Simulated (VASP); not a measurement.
A run of VASP 6.6.1 is set up as follows.

The input INCAR:

```
ALGO = Normal ; EDIFF = 1E-7
EDIFFG = -0.08 ; ENCUT = 500
GGA = PE ; GGA_COMPAT = False
IBRION = 2 ; ISIF = 3
ISMEAR = 0 ; LASPH = True
LCHARG = False ; LREAL = False
LWAVE = False ; NELM = 120
NELMIN = 4 ; NSW = 36
PREC = Accurate ; SIGMA = 0.15
```

KPOINTS

```
k-points
0
Gamma
  3 3 2
```

Contents of POSCAR:

```
Rb2PbS2
1.0
    5.1743805600      0.0000000000      0.0000000000
   -2.5871902800      4.4811450100      0.0000000000
    0.0000000000      0.0000000000      8.4874137100
Rb Pb S
2 1 2
Direct
    0.0000000000      0.0000000000      0.3106731600
    0.0000000000      0.0000000000      0.6893268400
    0.0000000000      0.0000000000      0.0000000000
    0.3333333300      0.6666666700      0.0000000000
    0.6666666700      0.3333333300      0.0000000000
```

Potentials or basis: VASP PAW PBE potentials, release 64 (Rb_sv, Pb_d, S).

Command:

```console
$ cat potpaw_PBE.64/Rb_sv/POTCAR potpaw_PBE.64/Pb_d/POTCAR potpaw_PBE.64/S/POTCAR > POTCAR
$ mpirun -np 1 vasp_std > vasp.out
```

Predict the relaxed cell.

a = 5.015 Å, b = 5.015 Å, c = 11.272 Å, α = 90.00°, β = 90.00°, γ = 120.00°.

Predict the space group after relaxing (to 0.1 Å).

P6/mmm (No. 191).

Predict the relaxed volume.

49.11 Å³/atom.

Predict the band gap on the k mesh.

zero (bands 22 and 23 overlap by 0.63 eV).

Final structure:
```
Rb Pb S
1.0
     5.01547    0.00000    0.00000
    -2.50774    4.34353    0.00000
     0.00000    0.00000   11.27165
Rb Pb S
2 1 2
Cartesian
  -2.5077 4.3435 3.4783
  -2.5077 4.3435 7.7934
  -2.5077 4.3435 0.0000
  0.0000 2.8957 0.0000
  2.5077 1.4478 0.0000
```

Caveat: the k points lie up to 0.48 Å⁻¹ apart in the final cell, too coarse for converged energies and pressures of a metal; the volume moved by over 15 % at a fixed basis, so the end points are rough; spin-orbit coupling is left out, which moves the levels of the heavy elements.

The PBE cell relaxation behind this (5 atoms in its input) took 6.4 min (wall time) on one MPI rank of Intel Xeon 8481C. The host was shared with other jobs, which can slow a run.
